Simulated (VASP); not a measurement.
# SnO2 in VASP: relaxation of cell and atoms with PBE+D3(BJ)

Aim: the relaxation of cell and atoms of SnO2 with PBE+D3(BJ).

Program: VASP 6.6.1. These are calculated values, not measurements. Logs are shortened: lines on timing, memory, paths and dates and some standing lists are left out, and cuts for length are marked.

### Step 1. The cell of the first run

The typed cell holds 3 atoms: a = 3.237 Å, b = 3.237 Å, c = 4.684 Å, α = 110.22°, β = 110.22°, γ = 60.00°.

### Step 2. Relaxation of cell and atoms, PBE+D3(BJ)

The input, INCAR:

```
PREC = Accurate ; ENCUT = 600
EDIFF = 1E-6 ; ISMEAR = 0
SIGMA = 0.02 ; LREAL = False
LASPH = True ; NELM = 60
ALGO = Normal ; ISIF = 3
LWAVE = False ; LCHARG = False
GGA = PE ; IVDW = 12
IBRION = 2 ; NSW = 80
EDIFFG = -0.01
```

The input, KPOINTS:

```
Automatic mesh
0
Gamma
  12 12 10
```

The input, POSCAR:

```
SnO2
1.0
    2.8036787683     -1.6187388436     -0.0061313399
    2.8036787683      1.6187388436     -0.0061313399
   -1.8600234419      0.0000000000      4.2984620210
Sn O
1 2
Direct
    0.0000000000      0.0000000000      0.0000000000
    0.7436102582      0.7436102582      0.2307888794
    0.2563897418      0.2563897418      0.7692111206
```

Potentials or basis: VASP PAW PBE potentials, release 64 (Sn_d, O).

Launch:

```
$ cat potpaw_PBE.64/Sn_d/POTCAR potpaw_PBE.64/O/POTCAR > POTCAR
$ mpirun -np 1 vasp_std > vasp.out
```

OUTCAR:

```text
PREC = Accurate
   ENCUT = 600
   EDIFF = 1E-6
   ISMEAR = 0
   LREAL = False
   LASPH = True
   NELM = 60
   ISIF = 3
   GGA = PE
   IVDW = 12
   IBRION = 2
   NSW = 80
   EDIFFG = -0.01
 IVDW          = 12

 ion  position               nearest neighbor table
   1  0.000  0.000  0.000-   2 2.12   3 2.12   2 2.12   2 2.12   3 2.12   3 2.12
   2  0.744  0.744  0.231-   1 2.12   1 2.12   1 2.12
   3  0.256  0.256  0.769-   1 2.12   1 2.12   1 2.12

  LATTYP: Found a base centered monoclinic cell.
 ALAT       =     5.6073709452
 B/A-ratio  =     0.5773610697
 C/A-ratio  =     0.8352644824
 COS(beta)  =    -0.3991383030

  Lattice vectors:

 A1 = (   2.8036787683,  -1.6187388436,  -0.0061313399)
 A2 = (   2.8036787683,   1.6187388436,  -0.0061313399)
 A3 = (  -1.8600234419,   0.0000000000,   4.2984620210)

Analysis of symmetry for initial positions (statically):
=====================================================================
 Subroutine PRICEL returns:
 Original cell was already a primitive cell.

 Routine SETGRP: Setting up the symmetry group for a
 base centered monoclinic supercell.

 Subroutine GETGRP returns: Found  4 space group operations
 (whereof  4 operations were pure point group operations)
 out of a pool of  4 trial point group operations.

The static configuration has the point symmetry C_2h.

Analysis of symmetry for dynamics (positions and initial velocities):
=====================================================================
 Subroutine PRICEL returns:
 Original cell was already a primitive cell.

 Routine SETGRP: Setting up the symmetry group for a
 base centered monoclinic supercell.

 Subroutine GETGRP returns: Found  4 space group operations
 (whereof  4 operations were pure point group operations)
 out of a pool of  4 trial point group operations.

The dynamic configuration has the point symmetry C_2h.

 Subroutine INISYM returns: Found  4 space group operations
 (whereof  4 operations are pure point group operations),
 and found     1 'primitive' translations

----------------------------------------------------------------------------------------

                                     Primitive cell

  volume of cell :      38.9796

  direct lattice vectors                    reciprocal lattice vectors
     2.803678768 -1.618738844 -0.006131340     0.178506043 -0.308882438  0.077242842
     2.803678768  1.618738844 -0.006131340     0.178506043  0.308882438  0.077242842
    -1.860023442  0.000000000  4.298462021     0.000509243  0.000000000  0.232861707

[... 84 lines left out ...]
   NELM   =     60;   NELMIN=  2; NELMDL= -5     # of ELM steps
   EDIFF  = 0.1E-05   stopping-criterion for ELM
   LREAL  =      F    real-space projection
   EDIFFG = -.1E-01   stopping-criterion for IOM
   NSW    =     80    number of steps for IOM
   IBRION =      2    ionic relax: 0-MD 1-quasi-New 2-CG
   NFREE  =      1    steps in history (QN), initial steepest desc. (CG)
   ISIF   =      3    stress and relaxation
   ISYM   =      2    0-nonsym 1-usesym 2-fastsym
   POTIM  = 0.5000    time-step for ionic-motion
   TEBEG  =    0.0;   TEEND  =   0.0 temperature during run
   PSTRESS=    0.0 pullay stress
   NELECT =      26.0000    total number of electrons
   NUPDOWN=      -1.0000    fix difference up-down
   EMIN   =  10.00;   EMAX   =-10.00  energy-range for DOS
   EFERMI =   0.00;   METHOD = LEGACY
   ISMEAR =     0;   SIGMA  =   0.02  broadening in eV -4-tet -1-fermi 0-gaus
   EFERMI_NEDOS =   21; number of points for ismear=-14 and -15
   IALGO  =     38    algorithm
   IMIX   =      4    mixing-type and parameters
     AMIX     =   0.40;   BMIX     =  1.00
     AMIX_MAG =   1.60;   BMIX_MAG =  1.00
  volume/ion in A,a.u.               =      12.99        87.68
  Fermi-wavevector in a.u.,A,eV,Ry     =   1.430387  2.703040 27.837624  2.046008
  Thomas-Fermi vector in A             =   2.550238
   LORBIT       =      0    0 simple, 1 ext, 2 COOP (PROOUT), +10 PAW based schemes
   GGA     = PE    functional components
   LHFCALC =     F    Hartree Fock is set to
   AEXX    =    0.0000 exact exchange contribution
   IVDW    =    12    specifies the selected vdW correction
   LEPSILON=     F    determine dielectric tensor
   LRPA    =     F    only Hartree local field effects (RPA)
 conjugate gradient relaxation of ions
 non-spin polarized calculation
 Gauss-broadening in eV      SIGMA  =   0.02
  energy-cutoff  :      600.00
  volume of cell :       38.98
 maximum number of plane-waves:      1327
 NGX is ok and might be reduce to    28
   NGX = 13   NGY = 13   NGZ = 19

--------------------------------------- Ionic step        1  -------------------------------------------

 number of electron      26.0000003 magnetization

 Free energy of the ion-electron system (eV)
  ---------------------------------------------------
  ext. energy  EPLUGINS =         0.00000000
  ---------------------------------------------------
  free energy    TOTEN  =       -18.17023708 eV

  energy without entropy =      -18.17023708  energy(sigma->0) =      -18.17023708

------------------------ aborting loop because EDIFF is reached ----------------------------------------

 Edisp (eV)   -0.60255

 E8    (eV) :    -0.2395
[... 108 lines left out ...]
  FREE ENERGIE OF THE ION-ELECTRON SYSTEM (eV)
  ---------------------------------------------------
  free  energy   TOTEN  =       -18.7730392735 eV

  energy  without entropy=      -18.7730392735  energy(sigma->0) =      -18.77303927

[... ionic steps 4 to 7 ...]

--------------------------------------- Ionic step        8  -------------------------------------------

 number of electron      26.0000002 magnetization

------------------------ aborting loop because EDIFF is reached ----------------------------------------
[... 77 lines left out ...]
--------------------------------------- Ionic step       10  -------------------------------------------

 number of electron      26.0000002 magnetization

 Free energy of the ion-electron system (eV)
  ---------------------------------------------------
  ext. energy  EPLUGINS =         0.00000000
  ---------------------------------------------------
  free energy    TOTEN  =       -18.16470633 eV

  energy without entropy =      -18.16470633  energy(sigma->0) =      -18.16470633

 E-fermi :   5.1482     XC(G=0): -10.7927

 val. band max:        5.0297164761   @ k =   0.0000   0.0000   0.0000
 cond. band min:       6.4753008269   @ k =   0.0000   0.0000   0.0000
 fundamental gap:      1.4455843508
 Fermi energy:         5.1482499020

 k-point     1 :       0.0000    0.0000    0.0000
  band No.  band energies     occupation
      1     -15.2768      2.00000
      2     -15.0379      2.00000
      3     -15.0379      2.00000
      4     -14.8614      2.00000
      5     -14.8614      2.00000
      6     -13.3429      2.00000
[... 457 lines left out ...]
      4     -14.8416      2.00000
      5     -14.7973      2.00000
      6     -11.6623      2.00000
[... 9 lines left out ...]
     16      14.7092      0.00000
     17      16.3354      0.00000

 [... further k-points ...]

------------------------ aborting loop because EDIFF is reached ----------------------------------------

 Edisp (eV)   -0.60892

 E8    (eV) :    -0.2423
[... 26 lines left out ...]
  FREE ENERGIE OF THE ION-ELECTRON SYSTEM (eV)
  ---------------------------------------------------
  free  energy   TOTEN  =       -18.7736263544 eV

  energy  without entropy=      -18.7736263544  energy(sigma->0) =      -18.77362635

 reached required accuracy - stopping structural energy minimisation
```

CONTCAR:

```text
SnO2
   1.00000000000000
     2.8106995897642593   -1.6227861670492323   -0.0060476649917979
     2.8106995897642593    1.6227861670492323   -0.0060476649917979
    -1.8646803882109255    0.0000000000000000    4.2404061812251870
  Sn              O
     1     2
Direct
     0.0000000000000000    0.0000000000000000    0.0000000000000000
     0.7444171770096623    0.7444171770096623    0.2332483569327288
     0.2555828229903379    0.2555828229903379    0.7667516430672713

  0.00000000E+00  0.00000000E+00  0.00000000E+00
  0.00000000E+00  0.00000000E+00  0.00000000E+00
  0.00000000E+00  0.00000000E+00  0.00000000E+00
```

It took 49 min on 1 thread of Intel Xeon 8259CL, shared host; peak memory 0.46 GiB.

Results:

| Quantity | Value |
| --- | --- |
| Free energy | -18.7736 eV |
| Relaxed volume | 12.88 Å³/atom |
| Relaxed cell | a = 3.246 Å, b = 3.246 Å, c = 4.632 Å, α = 110.51°, β = 110.51°, γ = 60.00° |
| Space group after relaxing (to 0.1 Å) | R-3m (No. 166) |
| Energy gained by relaxing | 0.3 meV/atom |
| Ionic steps | 10 |
| Pressure after relaxing | 0.0 GPa |
| Band gap on the k mesh | 1.45 eV |
| Dispersion energy per atom | -0.203 eV |

Step by step:
```tsv
step	energy change (eV)	largest force (eV/Å)	pressure (GPa)	volume (Å³)
1	0.0000	0.0485	0.43	38.98
2	0.0000	0.0320	-0.72	39.18
3	-0.0003	0.0088	-0.14	39.08
4	-0.0004	0.0104	-0.12	39.04
5	-0.0006	0.0160	-0.09	38.93
6	-0.0008	0.0266	0.03	38.71
7	-0.0008	0.0154	-0.20	38.67
8	-0.0008	0.0012	-0.12	38.68
9	-0.0008	0.0034	0.28	38.57
10	-0.0008	0.0015	0.01	38.65
```

Final structure:
```
Sn O
1.0
     2.81070   -1.62279   -0.00605
     2.81070    1.62279   -0.00605
    -1.86468    0.00000    4.24041
Sn O
1 2
Direct
  0.00000 0.00000 0.00000
  0.74442 0.74442 0.23325
  0.25558 0.25558 0.76675
```

Caveat: spin-orbit coupling is left out, which moves the levels of the heavy elements.
